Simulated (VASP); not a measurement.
# Ir (a cell with a defect) in VASP: single point with r2SCAN

Aim: the single point of Ir (a cell with a defect) with r2SCAN.

All numbers are computed with VASP 6.6.1; they aren't measurements. Logs are shortened: lines on timing, memory, paths and dates and some standing lists are left out, and cuts for length are marked.

### 1 The cell of the first run

The cell holds a defect, 15 atoms: a = 6.703 Å, b = 6.703 Å, c = 6.703 Å, α = 109.47°, β = 109.47°, γ = 109.47°.

### 2 Single point, r2SCAN

POSCAR

```
Ir
1.0
   -3.8700194500      3.8700194500      3.8700194500
    3.8700194500     -3.8700194500      3.8700194500
    3.8700194500      3.8700194500     -3.8700194500
Ir
15
Direct
    0.1132044100      0.2486430600      0.1361380500
   -0.0069103100      0.2486416100      0.7326775200
    0.0108762200      0.5017801800      0.4915679000
    0.0054760300      0.7486419200      0.2437541000
    0.2379203700     -0.0090332000      0.7536351100
    0.2679789000      0.2486379200      0.5270326200
    0.2462651900      0.7486628200      0.0029297700
    0.4996511600     -0.0078382400      0.4929781200
    0.5165830100      0.2486413700      0.2560835100
    0.4956051900      0.5063114500      0.0112951900
    0.5054747400      0.7486459500      0.7437522100
    0.7577296900     -0.0045030600      0.2384305700
    0.7221469400      0.2486382300     -0.0188840700
    0.7561307900      0.5051303600      0.7494668900
    0.7462328200      0.7486089200      0.5028966200
```

INCAR.step1

```
ALGO = Normal
EDIFF = 1E-5
ENCUT = 440
GGA = PE
GGA_COMPAT = False
ISMEAR = 1
LASPH = True
LCHARG = False
LREAL = False
LWAVE = True
NBANDS = 80
NELM = 120
PREC = Accurate
SIGMA = 0.1
```

INCAR.step2

```
ALGO = Normal
EDIFF = 1E-6
ENCUT = 440
GGA_COMPAT = False
ISIF = 2
ISMEAR = 1
ISTART = 1
LASPH = True
LCHARG = False
LMIXTAU = True
LREAL = False
LWAVE = False
METAGGA = R2SCAN
NBANDS = 80
NELM = 120
PREC = Accurate
SIGMA = 0.1
```

KPOINTS

```
k-points
0
Gamma
  3 3 3
```

Potentials or basis: VASP PAW PBE potentials, release 64 (Ir).

Launch:

```sh
> cat potpaw_PBE.64/Ir/POTCAR > POTCAR
> cp INCAR.step1 INCAR
> mpirun -np 1 vasp_std > vasp.out
> cp INCAR.step2 INCAR
> mpirun -np 1 vasp_std > vasp.out
```

OUTCAR:

```text
EDIFF = 1E-6
   ENCUT = 440
   ISIF = 2
   ISMEAR = 1
   ISTART = 1
   LASPH = True
   LREAL = False
   METAGGA = R2SCAN
   NELM = 120
   PREC = Accurate

 ion  position               nearest neighbor table
   1  0.113  0.249  0.136-   6 2.48  13 2.48   9 2.55   2 2.55   3 2.86  12 2.86   5 3.11  10 3.11

   2  0.993  0.249  0.733-   1 2.55   6 2.64   8 2.70  14 2.70  12 2.71   3 2.71   7 2.74  15 2.74
                             5 2.76  10 2.76  13 2.84
   3  0.011  0.502  0.492-   5 2.68   2 2.71   9 2.71  11 2.71   4 2.71  12 2.77   7 2.80   6 2.80
                            15 2.80  13 2.80  14 2.81   1 2.86
   4  0.005  0.749  0.244-   7 2.64   8 2.70  14 2.71  12 2.71   3 2.71   6 2.74  13 2.74  10 2.79
                             5 2.79  15 2.84
   5  0.238  0.991  0.754-  13 2.66   6 2.66   3 2.68   7 2.69  15 2.69   9 2.76   2 2.76  11 2.79
                             4 2.79  10 2.82   8 2.86   1 3.11
   6  0.268  0.249  0.527-   1 2.48   2 2.64  10 2.66   5 2.66   8 2.68  14 2.68   4 2.74  11 2.74
                             3 2.80  12 2.80   9 2.84
   7  0.246  0.749  0.003-   4 2.64   8 2.68  14 2.68   5 2.69  10 2.69   9 2.74   2 2.74   3 2.80
                            12 2.80  11 2.84
   8  0.500  0.992  0.493-  13 2.68   6 2.68   7 2.68  15 2.68   9 2.70   2 2.70   4 2.70  11 2.71
                            12 2.81  14 2.81   5 2.86
   9  0.517  0.249  0.256-   1 2.55  13 2.64   8 2.70  14 2.70  12 2.71   3 2.71  15 2.74   7 2.74
                             5 2.76  10 2.76   6 2.84
  10  0.496  0.506  0.011-  13 2.66   6 2.66  12 2.68  15 2.69   7 2.69   9 2.76   2 2.76   4 2.79
                            11 2.79   5 2.82  14 2.86   1 3.11
  11  0.505  0.749  0.744-  15 2.64  14 2.70   8 2.71   3 2.71  12 2.71  13 2.74   6 2.74   5 2.79
                            10 2.79   7 2.84
  12  0.758  0.995  0.238-  10 2.68   2 2.71   9 2.71   4 2.71  11 2.71   3 2.77  15 2.80   6 2.80
                             7 2.80  13 2.80   8 2.81   1 2.86
  13  0.722  0.249  0.981-   1 2.48   9 2.64  10 2.66   5 2.66   8 2.68  14 2.68  11 2.74   4 2.74
                             3 2.80  12 2.80   2 2.84
  14  0.756  0.505  0.749-  13 2.68   6 2.68  15 2.68   7 2.68   9 2.70   2 2.70  11 2.70   4 2.71
                             3 2.81   8 2.81  10 2.86
  15  0.746  0.749  0.503-  11 2.64  14 2.68   8 2.68  10 2.69   5 2.69   9 2.74   2 2.74  12 2.80
                             3 2.80   4 2.84

  LATTYP: Found a body centered cubic cell.
 ALAT       =     7.7400389000

  Lattice vectors:

 A1 = (  -3.8700194500,   3.8700194500,   3.8700194500)
 A2 = (   3.8700194500,  -3.8700194500,   3.8700194500)
 A3 = (   3.8700194500,   3.8700194500,  -3.8700194500)

Analysis of symmetry for initial positions (statically):
=====================================================================
 Subroutine PRICEL returns:
 Original cell was already a primitive cell.

 Routine SETGRP: Setting up the symmetry group for a
 body centered cubic supercell.

 Subroutine GETGRP returns: Found  1 space group operations
 (whereof  1 operations were pure point group operations)
 out of a pool of 48 trial point group operations.

The static configuration has the point symmetry C_1 .

Analysis of symmetry for dynamics (positions and initial velocities):
=====================================================================
 Subroutine PRICEL returns:
 Original cell was already a primitive cell.

 Routine SETGRP: Setting up the symmetry group for a
 body centered cubic supercell.

 Subroutine GETGRP returns: Found  1 space group operations
 (whereof  1 operations were pure point group operations)
 out of a pool of 48 trial point group operations.

The dynamic configuration has the point symmetry C_1 .

 Subroutine INISYM returns: Found  1 space group operations
 (whereof  1 operations are pure point group operations),
 and found     1 'primitive' translations

----------------------------------------------------------------------------------------

                                     Primitive cell

  volume of cell :     231.8459

  direct lattice vectors                    reciprocal lattice vectors
    -3.870019450  3.870019450  3.870019450     0.000000000  0.129198317  0.129198317
     3.870019450 -3.870019450  3.870019450     0.129198317  0.000000000  0.129198317
     3.870019450  3.870019450 -3.870019450     0.129198317  0.129198317  0.000000000

  length of vectors
     6.703070314  6.703070314  6.703070314     0.182714012  0.182714012  0.182714012

  position of ions in fractional coordinates (direct lattice)
     0.113204410  0.248643060  0.136138050
     0.993089690  0.248641610  0.732677520
     0.010876220  0.501780180  0.491567900
     0.005476030  0.748641920  0.243754100
     0.237920370  0.990966800  0.753635110
     0.267978900  0.248637920  0.527032620
     0.246265190  0.748662820  0.002929770
     0.499651160  0.992161760  0.492978120
     0.516583010  0.248641370  0.256083510
     0.495605190  0.506311450  0.011295190
     0.505474740  0.748645950  0.743752210
     0.757729690  0.995496940  0.238430570
     0.722146940  0.248638230  0.981115930
     0.756130790  0.505130360  0.749466890
     0.746232820  0.748608920  0.502896620

  ion indices of the primitive-cell ions
   primitive index   ion index
                 1           1
                 2           2
                 3           3
                 4           4
                 5           5
                 6           6
                 7           7
                 8           8
                 9           9
                10          10
                11          11
                12          12
                13          13
                14          14
                15          15

----------------------------------------------------------------------------------------

 KPOINTS: k-points

Automatic generation of k-mesh.
 Grid dimensions read from file:
 generate k-points for:    3    3    3

 Generating k-lattice:

  Cartesian coordinates                     Fractional coordinates (reciprocal lattice)
     0.000000000  0.043066106  0.043066106     0.333333333  0.000000000  0.000000000
     0.043066106  0.000000000  0.043066106     0.000000000  0.333333333  0.000000000
     0.043066106  0.043066106  0.000000000     0.000000000  0.000000000  0.333333333

  Length of vectors
     0.060904671  0.060904671  0.060904671

  Shift w.r.t. Gamma in fractional coordinates (k-lattice)
     0.000000000  0.000000000  0.000000000

 Subroutine IBZKPT returns following result:
 ===========================================

 Found     14 irreducible k-points:

 Following reciprocal coordinates:
            Coordinates               Weight
  0.000000  0.000000  0.000000      1.000000
  0.333333  0.000000  0.000000      2.000000
  0.000000  0.333333  0.000000      2.000000
  0.000000  0.000000  0.333333      2.000000
  0.333333  0.000000 -0.333333      2.000000
  0.333333 -0.333333  0.000000      2.000000
  0.000000  0.333333 -0.333333      2.000000
  0.333333  0.333333  0.000000      2.000000
  0.000000  0.333333  0.333333      2.000000
  0.333333  0.000000  0.333333      2.000000
 -0.333333 -0.333333 -0.333333      2.000000
 -0.333333  0.333333  0.333333      2.000000
  0.333333 -0.333333  0.333333      2.000000
  0.333333  0.333333 -0.333333      2.000000
   k-points           NKPTS =     14   k-points in BZ     NKDIM =     14   number of bands    NBANDS=     80
   number of dos      NEDOS =    301   number of ions     NIONS =     15
   total plane-waves  NPLWV = 110592
   dimension x,y,z NGX =    48 NGY =   48 NGZ =   48
   dimension x,y,z NGXF=    96 NGYF=   96 NGZF=   96
   ions per type =              15
   NGX,Y,Z   is equivalent  to a cutoff of  11.90, 11.90, 11.90 a.u.
   NGXF,Y,Z  is equivalent  to a cutoff of  23.81, 23.81, 23.81 a.u.
 SYSTEM =  unknown system
   PREC   = accura    normal or accurate (medium, high low for compatibility)
   ISTART =      1    job   : 0-new  1-cont  2-samecut
   ICHARG =      0    charge: 1-file 2-atom 10-const
   ISPIN  =      1    spin polarized calculation?
   LNONCOLLINEAR =      F non collinear calculations
   LSORBIT =      F    spin-orbit coupling
   LASPH  =      T    aspherical Exc in radial PAW
   ENCUT  =  440.0 eV  32.34 Ry    5.69 a.u.  11.46 11.46 11.46*2*pi/ulx,y,z
   NELM   =    120;   NELMIN=  2; NELMDL=  0     # of ELM steps
   EDIFF  = 0.1E-05   stopping-criterion for ELM
   LREAL  =      F    real-space projection
   EDIFFG = 0.1E-04   stopping-criterion for IOM
   NSW    =      0    number of steps for IOM
   IBRION =     -1    ionic relax: 0-MD 1-quasi-New 2-CG
   NFREE  =      0    steps in history (QN), initial steepest desc. (CG)
   ISIF   =      2    stress and relaxation
   ISYM   =      2    0-nonsym 1-usesym 2-fastsym
   POTIM  = 0.5000    time-step for ionic-motion
   TEBEG  =    0.0;   TEEND  =   0.0 temperature during run
   PSTRESS=    0.0 pullay stress
   NELECT =     135.0000    total number of electrons
   NUPDOWN=      -1.0000    fix difference up-down
   EMIN   =  10.00;   EMAX   =-10.00  energy-range for DOS
   EFERMI =   0.00;   METHOD = LEGACY
   ISMEAR =     1;   SIGMA  =   0.10  broadening in eV -4-tet -1-fermi 0-gaus
   EFERMI_NEDOS =   21; number of points for ismear=-14 and -15
   IALGO  =     38    algorithm
   IMIX   =      4    mixing-type and parameters
     AMIX     =   0.40;   BMIX     =  1.00
     AMIX_MAG =   1.60;   BMIX_MAG =  1.00
  volume/ion in A,a.u.               =      15.46       104.30
  Fermi-wavevector in a.u.,A,eV,Ry     =   1.367056  2.583361 25.427137  1.868842
  Thomas-Fermi vector in A             =   2.493142
   LORBIT       =      0    0 simple, 1 ext, 2 COOP (PROOUT), +10 PAW based schemes
   METAGGA = R2SCAN    functional components
   LHFCALC =     F    Hartree Fock is set to
   AEXX    =    0.0000 exact exchange contribution
   IVDW    =     0    specifies the selected vdW correction
   LEPSILON=     F    determine dielectric tensor
   LRPA    =     F    only Hartree local field effects (RPA)
 non-spin polarized calculation
 Methfessel and Paxton  Order N= 1 SIGMA  =   0.10
  energy-cutoff  :      440.00
  volume of cell :      231.85
 maximum number of plane-waves:      4897
 NGX is ok and might be reduce to    48
   NGX = 23   NGY = 23   NGZ = 23

 number of electron     135.0000001 magnetization

 Free energy of the ion-electron system (eV)
  ---------------------------------------------------
  ext. energy  EPLUGINS =         0.00000000
  ---------------------------------------------------
  free energy    TOTEN  =      -780.97690594 eV

  energy without entropy =     -780.98686871  energy(sigma->0) =     -780.98022687

 E-fermi :   8.6658     XC(G=0): -14.6016

 val. band max:        8.6074476972   @ k =   0.0000   0.3333   0.0000
 cond. band min:       8.6659400076   @ k =   0.3333   0.0000  -0.3333
 fundamental gap:      0.0584923104
 Fermi energy:         8.6658313327

 k-point     1 :       0.0000    0.0000    0.0000
  band No.  band energies     occupation
      1      -1.9902      2.00000
      2       1.1916      2.00000
      3       1.2087      2.00000
      4       1.5689      2.00000
      5       1.6737      2.00000
      6       1.7940      2.00000
[... 71 lines left out ...]
     78      11.0035      0.00000
     79      11.0205      0.00000
[... 1064 lines left out ...]
     78       9.5134     -0.00000
     79       9.7437     -0.00000
 [bands above 79 left out]

------------------------ aborting loop because EDIFF is reached ----------------------------------------

  FORCE on cell =-STRESS in cart. coord.  units (eV):
  Direction    XX          YY          ZZ          XY          YZ          ZX
  --------------------------------------------------------------------------------------
  -------------------------------------------------------------------------------------
  Total      -15.2420723     -1.9639564    -15.2423044      0.0101278     -0.0101915      4.6366109
  in kB     -105.3307471    -13.5719734   -105.3323510      0.0699887     -0.0704284     32.0414232
  external PRESSURE =     -74.7450238 kB  Pullay stress =       0.0000000 kB

 VOLUME and BASIS-vectors are now :
 -----------------------------------------------------------------------------
  energy-cutoff  :      440.00
  volume of cell :      231.85
      direct lattice vectors                 reciprocal lattice vectors
    -3.870019450  3.870019450  3.870019450     0.000000000  0.129198317  0.129198317
     3.870019450 -3.870019450  3.870019450     0.129198317  0.000000000  0.129198317
     3.870019450  3.870019450 -3.870019450     0.129198317  0.129198317  0.000000000

 POSITION                                       TOTAL-FORCE (eV/Angst)
 -----------------------------------------------------------------------------------
      1.05101      0.00271      0.87350         0.033526     -0.012146     -0.033485
     -0.04555      5.71650      1.97005        -0.011316      0.003372      0.011435
      3.80219      0.00257      0.08161        -0.015500     -0.004056      0.013835
      3.81940     -1.93273      1.97512         0.019342      0.000215     -0.022018
      5.83089      0.00228      1.83923        -0.015785     -0.002026      0.008621
      1.96478      2.11448     -0.04031         0.017386      0.026509     -0.017522
      1.95563     -1.93295      3.83905        -0.004745      0.000079      0.001698
      3.81386      0.00181      3.86551         0.033596      0.004313      0.054163
     -0.04589      2.02799      1.97039        -0.013835     -0.001385      0.014000
      0.08515      0.00228      3.83372        -0.008114     -0.002029      0.015715
      3.81941      1.93726      1.97514         0.021826      0.000127     -0.019539
      1.84289      0.00257      5.86229        -0.013462     -0.004066      0.015601
      1.96445      5.62943     -0.03998         0.013036     -0.013544     -0.013207
      1.92907      3.87183      1.98065        -0.054372      0.004302     -0.034092
      1.95542      1.93702      3.83885        -0.001582      0.000335      0.004796
 -----------------------------------------------------------------------------------
    total drift:                               -0.000077     -0.000023      0.000050

  FREE ENERGIE OF THE ION-ELECTRON SYSTEM (eV)
  ---------------------------------------------------
  free  energy   TOTEN  =      -780.9769059411 eV

  energy  without entropy=     -780.9868687144  energy(sigma->0) =     -780.98022687
```

It took 45 min on 1 thread of AMD EPYC 9755, shared host; peak memory 0.38 GiB.

Results:

```
Free energy            : -780.9769 eV
Pressure               : -7.5 GPa
Largest force          : 0.064 eV/Å
Band gap on the k mesh : zero (an odd number of electrons rules out a gap without spin polarisation)
```

Forces on the atoms (eV/Å):
```
Ir   0.034 -0.012 -0.033
Ir  -0.011  0.003  0.011
Ir  -0.015 -0.004  0.014
Ir   0.019  0.000 -0.022
Ir  -0.016 -0.002  0.009
Ir   0.017  0.027 -0.018
Ir  -0.005  0.000  0.002
Ir   0.034  0.004  0.054
Ir  -0.014 -0.001  0.014
Ir  -0.008 -0.002  0.016
Ir   0.022  0.000 -0.020
Ir  -0.013 -0.004  0.016
Ir   0.013 -0.014 -0.013
Ir  -0.054  0.004 -0.034
Ir  -0.002  0.000  0.005
```

Stress tensor (GPa, compression positive):
```
-10.53   0.01   3.20
  0.01  -1.36  -0.01
  3.20  -0.01 -10.53
```

Caveat: the k points lie up to 0.38 Å⁻¹ apart, too coarse for converged energies and pressures of a metal; the PAW data sets were made with another functional, which shifts forces and pressure a little; spin-orbit coupling is left out, which moves the levels of the heavy elements.

The gap in the log of VASP goes by the Fermi energy; the results here count the filled bands.